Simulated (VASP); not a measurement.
# BP (F-43m) in VASP: notebook

The runs below take BP through single point, with PBE.

Program: VASP 6.6.1. These are calculated values, not measurements. Logs are shortened: lines on timing, memory, paths and dates and some standing lists are left out, and cuts for length are marked.

## 1. The cell of the first run

Symmetry: F-43m, No. 216, cubic system. The conventional cell has a = 4.538 Å, b = 4.538 Å, c = 4.538 Å, α = 90.00°, β = 90.00°, γ = 90.00°. Within 2.6 Å of B (site symmetry -43m) lie 4 P at 1.97 Å. P (site symmetry -43m) has 4 B at 1.97 Å within 2.6 Å.

## 2. Single point, PBE

The input, INCAR:

```
ALGO = Normal
EDIFF = 1E-6
ENCUT = 500
GGA = PE
GGA_COMPAT = F
ISIF = 2
ISMEAR = 0
LASPH = T
LCHARG = F
LREAL = F
LWAVE = F
NBANDS = 11
NELM = 120
PREC = Accurate
SIGMA = 0.01
```

The input, KPOINTS:

```
k-points
0
Gamma
  9 9 9
```

The input, POSCAR:

```
BP
1.0
    0.0000000000      2.2690000000      2.2690000000
    2.2690000000      0.0000000000      2.2690000000
    2.2690000000      2.2690000000      0.0000000000
B P
1 1
Direct
    0.0000000000      0.0000000000      0.0000000000
    0.7500000000      0.7500000000      0.7500000000
```

Potentials or basis: VASP PAW PBE potentials, release 64 (B, P).

Run with:

```console
> cat potpaw_PBE.64/B/POTCAR potpaw_PBE.64/P/POTCAR > POTCAR
> mpirun -np 1 vasp_std > vasp.out
```

OUTCAR:

```text
EDIFF = 1E-6
   ENCUT = 500
   GGA = PE
   ISIF = 2
   ISMEAR = 0
   LASPH = T
   LREAL = F
   NELM = 120
   PREC = Accurate

 ion  position               nearest neighbor table
   1  0.000  0.000  0.000-   2 1.97   2 1.97   2 1.97   2 1.97
   2  0.750  0.750  0.750-   1 1.97   1 1.97   1 1.97   1 1.97

  LATTYP: Found a face centered cubic cell.
 ALAT       =     4.5380000000

  Lattice vectors:

 A1 = (   0.0000000000,   2.2690000000,   2.2690000000)
 A2 = (   2.2690000000,   0.0000000000,   2.2690000000)
 A3 = (   2.2690000000,   2.2690000000,   0.0000000000)

Analysis of symmetry for initial positions (statically):
=====================================================================
 Subroutine PRICEL returns:
 Original cell was already a primitive cell.

 Routine SETGRP: Setting up the symmetry group for a
 face centered cubic supercell.

 Subroutine GETGRP returns: Found 24 space group operations
 (whereof 24 operations were pure point group operations)
 out of a pool of 48 trial point group operations.

The static configuration has the point symmetry T_d .

Analysis of symmetry for dynamics (positions and initial velocities):
=====================================================================
 Subroutine PRICEL returns:
 Original cell was already a primitive cell.

 Routine SETGRP: Setting up the symmetry group for a
 face centered cubic supercell.

 Subroutine GETGRP returns: Found 24 space group operations
 (whereof 24 operations were pure point group operations)
 out of a pool of 48 trial point group operations.

The dynamic configuration has the point symmetry T_d .

 Subroutine INISYM returns: Found 24 space group operations
 (whereof 24 operations are pure point group operations),
 and found     1 'primitive' translations

----------------------------------------------------------------------------------------

                                     Primitive cell

  volume of cell :      23.3633

  direct lattice vectors                    reciprocal lattice vectors
     0.000000000  2.269000000  2.269000000    -0.220361393  0.220361393  0.220361393
     2.269000000  0.000000000  2.269000000     0.220361393 -0.220361393  0.220361393
     2.269000000  2.269000000  0.000000000     0.220361393  0.220361393 -0.220361393

  length of vectors
     3.208850573  3.208850573  3.208850573     0.381677128  0.381677128  0.381677128

  position of ions in fractional coordinates (direct lattice)
     0.000000000  0.000000000  0.000000000
     0.750000000  0.750000000  0.750000000

  ion indices of the primitive-cell ions
   primitive index   ion index
                 1           1
                 2           2

----------------------------------------------------------------------------------------

 KPOINTS: k-points

Automatic generation of k-mesh.
 Grid dimensions read from file:
 generate k-points for:    9    9    9

 Generating k-lattice:

  Cartesian coordinates                     Fractional coordinates (reciprocal lattice)
    -0.024484599  0.024484599  0.024484599     0.111111111  0.000000000  0.000000000
     0.024484599 -0.024484599  0.024484599     0.000000000  0.111111111  0.000000000
     0.024484599  0.024484599 -0.024484599     0.000000000  0.000000000  0.111111111

  Length of vectors
     0.042408570  0.042408570  0.042408570

  Shift w.r.t. Gamma in fractional coordinates (k-lattice)
     0.000000000  0.000000000  0.000000000

 Subroutine IBZKPT returns following result:
 ===========================================

 Found     35 irreducible k-points:

 Following reciprocal coordinates:
            Coordinates               Weight
  0.000000  0.000000  0.000000      1.000000
  0.111111  0.000000  0.000000      8.000000
  0.222222  0.000000  0.000000      8.000000
  0.333333  0.000000  0.000000      8.000000
  0.444444  0.000000  0.000000      8.000000
  0.111111  0.111111  0.000000      6.000000
[... 16 lines left out ...]
 -0.333333  0.333333  0.000000     12.000000
  0.444444  0.444444  0.000000      6.000000
 [... further k-points ...]
   k-points           NKPTS =     35   k-points in BZ     NKDIM =     35   number of bands    NBANDS=     11
   number of dos      NEDOS =    301   number of ions     NIONS =      2
   total plane-waves  NPLWV =  13824
   dimension x,y,z NGX =    24 NGY =   24 NGZ =   24
   dimension x,y,z NGXF=    48 NGYF=   48 NGZF=   48
   ions per type =               1   1
   NGX,Y,Z   is equivalent  to a cutoff of  12.43, 12.43, 12.43 a.u.
   NGXF,Y,Z  is equivalent  to a cutoff of  24.87, 24.87, 24.87 a.u.
 SYSTEM =  unknown system
   PREC   = accura    normal or accurate (medium, high low for compatibility)
   ISTART =      0    job   : 0-new  1-cont  2-samecut
   ICHARG =      2    charge: 1-file 2-atom 10-const
   ISPIN  =      1    spin polarized calculation?
   LNONCOLLINEAR =      F non collinear calculations
   LSORBIT =      F    spin-orbit coupling
   LASPH  =      T    aspherical Exc in radial PAW
   ENCUT  =  500.0 eV  36.75 Ry    6.06 a.u.   5.85  5.85  5.85*2*pi/ulx,y,z
   NELM   =    120;   NELMIN=  2; NELMDL= -5     # of ELM steps
   EDIFF  = 0.1E-05   stopping-criterion for ELM
   LREAL  =      F    real-space projection
   EDIFFG = 0.1E-04   stopping-criterion for IOM
   NSW    =      0    number of steps for IOM
   IBRION =     -1    ionic relax: 0-MD 1-quasi-New 2-CG
   NFREE  =      0    steps in history (QN), initial steepest desc. (CG)
   ISIF   =      2    stress and relaxation
   ISYM   =      2    0-nonsym 1-usesym 2-fastsym
   POTIM  = 0.5000    time-step for ionic-motion
   TEBEG  =    0.0;   TEEND  =   0.0 temperature during run
   PSTRESS=    0.0 pullay stress
   NELECT =       8.0000    total number of electrons
   NUPDOWN=      -1.0000    fix difference up-down
   EMIN   =  10.00;   EMAX   =-10.00  energy-range for DOS
   EFERMI =   0.00;   METHOD = LEGACY
   ISMEAR =     0;   SIGMA  =   0.01  broadening in eV -4-tet -1-fermi 0-gaus
   EFERMI_NEDOS =   21; number of points for ismear=-14 and -15
   IALGO  =     38    algorithm
   IMIX   =      4    mixing-type and parameters
     AMIX     =   0.40;   BMIX     =  1.00
     AMIX_MAG =   1.60;   BMIX_MAG =  1.00
  volume/ion in A,a.u.               =      11.68        78.83
  Fermi-wavevector in a.u.,A,eV,Ry     =   1.145320  2.164342 17.847562  1.311759
  Thomas-Fermi vector in A             =   2.282009
   LORBIT       =      0    0 simple, 1 ext, 2 COOP (PROOUT), +10 PAW based schemes
   GGA     = PE    functional components
   LHFCALC =     F    Hartree Fock is set to
   AEXX    =    0.0000 exact exchange contribution
   IVDW    =     0    specifies the selected vdW correction
   LEPSILON=     F    determine dielectric tensor
   LRPA    =     F    only Hartree local field effects (RPA)
 non-spin polarized calculation
 Gauss-broadening in eV      SIGMA  =   0.01
  energy-cutoff  :      500.00
  volume of cell :       23.36
 maximum number of plane-waves:       609
   NGX = 11   NGY = 11   NGZ = 11

 number of electron       8.0000000 magnetization

 Free energy of the ion-electron system (eV)
  ---------------------------------------------------
  ext. energy  EPLUGINS =         0.00000000
  ---------------------------------------------------
  free energy    TOTEN  =       -12.92966445 eV

  energy without entropy =      -12.92966445  energy(sigma->0) =      -12.92966445

 E-fermi :   7.5315     XC(G=0): -10.9071

 val. band max:        7.4332018419   @ k =   0.0000   0.0000   0.0000
 cond. band min:       8.6883362720   @ k =   0.4444   0.4444   0.0000
 fundamental gap:      1.2551344300
 Fermi energy:         7.5315232421

 k-point     1 :       0.0000    0.0000    0.0000
  band No.  band energies     occupation
      1      -8.0273      2.00000
      2       7.4332      2.00000
      3       7.4332      2.00000
      4       7.4332      2.00000
      5      10.8338      0.00000
      6      10.8338      0.00000
      7      10.8338      0.00000
      8      14.8075      0.00000
      9      18.9459      0.00000
     10      19.5617      0.00000
     11      19.5617      0.00000

 k-point     2 :       0.1111    0.0000    0.0000
  band No.  band energies     occupation
      1      -7.8050      2.00000
      2       5.8906      2.00000
      3       7.0806      2.00000
      4       7.0806      2.00000
      5      11.3185      0.00000
      6      11.3222      0.00000
      7      11.3222      0.00000
      8      15.4423      0.00000
      9      18.7753      0.00000
     10      18.7753      0.00000
     11      19.6308      0.00000

 k-point     3 :       0.2222    0.0000    0.0000
  band No.  band energies     occupation
      1      -7.1492      2.00000
      2       3.2519      2.00000
      3       6.4586      2.00000
      4       6.4586      2.00000
      5      11.4594      0.00000
      6      12.0832      0.00000
      7      12.0832      0.00000
      8      16.7577      0.00000
      9      18.2883      0.00000
     10      18.2883      0.00000
     11      20.4326      0.00000

 k-point     4 :       0.3333    0.0000    0.0000
  band No.  band energies     occupation
      1      -6.1126      2.00000
      2       0.7020      2.00000
      3       5.9649      2.00000
      4       5.9649      2.00000
      5      11.3316      0.00000
      6      12.2916      0.00000
      7      12.2916      0.00000
      8      17.5408      0.00000
      9      19.3249      0.00000
     10      19.3249      0.00000
     11      20.8614      0.00000
[... 239 lines left out ...]
 k-point    22 :      -0.4444    0.3333    0.0000
  band No.  band energies     occupation
      1      -3.4688      2.00000
      2      -0.5678      2.00000
      3       1.6508      2.00000
      4       3.8693      2.00000
      5       9.5175      0.00000
      6      12.8028      0.00000
      7      17.1094      0.00000
      8      17.5832      0.00000
      9      20.1504      0.00000
     10      21.3729      0.00000
     11      25.5425      0.00000

 k-point    23 :      -0.3333    0.3333    0.0000
  band No.  band energies     occupation
      1      -3.6053      2.00000
      2      -0.4002      2.00000
      3       1.1037      2.00000
      4       4.3776      2.00000
      5      10.0761      0.00000
      6      15.6659      0.00000
      7      15.9782      0.00000
      8      17.2215      0.00000
      9      17.8285      0.00000
     10      19.1987      0.00000
     11      26.0844      0.00000

 k-point    24 :       0.4444    0.4444    0.0000
  band No.  band energies     occupation
      1      -3.6847      2.00000
      2      -0.5542      2.00000
      3       3.3888      2.00000
      4       3.3888      2.00000
      5       8.6883      0.00000
      6       9.3585      0.00000
      7      19.1630      0.00000
      8      19.1630      0.00000
      9      22.4622      0.00000
     10      23.8718      0.00000
     11      25.8659      0.00000

 [... further k-points ...]
[... 5 lines left out ...]
  --------------------------------------------------------------------------------------
  -------------------------------------------------------------------------------------
  Total        0.1316142      0.1316142      0.1316142      0.0000000      0.0000000     -0.0000000
  in kB        9.0256811      9.0256811      9.0256811      0.0000000      0.0000000     -0.0000000
  external PRESSURE =       9.0256811 kB  Pullay stress =       0.0000000 kB

 VOLUME and BASIS-vectors are now :
 -----------------------------------------------------------------------------
  energy-cutoff  :      500.00
  volume of cell :       23.36
      direct lattice vectors                 reciprocal lattice vectors
     0.000000000  2.269000000  2.269000000    -0.220361393  0.220361393  0.220361393
     2.269000000  0.000000000  2.269000000     0.220361393 -0.220361393  0.220361393
     2.269000000  2.269000000  0.000000000     0.220361393  0.220361393 -0.220361393

 POSITION                                       TOTAL-FORCE (eV/Angst)
 -----------------------------------------------------------------------------------
      0.00000      0.00000      0.00000         0.000000      0.000000     -0.000000
      3.40350      3.40350      3.40350        -0.000000     -0.000000      0.000000
 -----------------------------------------------------------------------------------
    total drift:                               -0.000000     -0.000000     -0.000000

  FREE ENERGIE OF THE ION-ELECTRON SYSTEM (eV)
  ---------------------------------------------------
  free  energy   TOTEN  =       -12.9296644471 eV

  energy  without entropy=      -12.9296644471  energy(sigma->0) =      -12.92966445
```

It took 4.8 s on 1 thread of AMD EPYC 9R45 (Zen 5), shared host; peak memory 0.1 GiB.

Results:

```
Free energy            : -12.9297 eV
Pressure               : 0.9 GPa
Band gap on the k mesh : 1.26 eV (least direct gap 3.40 eV)
```

Levels at points of the mesh, in eV from the valence-band top:
```tsv
k point	band 2	band 3	band 4	band 5	band 6	band 7
(0.00, 0.00, 0.00)	0.00	0.00	0.00	3.40	3.40	3.40
```

Caveat: an odd mesh through Γ misses points on the zone boundary, where band edges can lie.

(Part 1 of 2 ends here.)
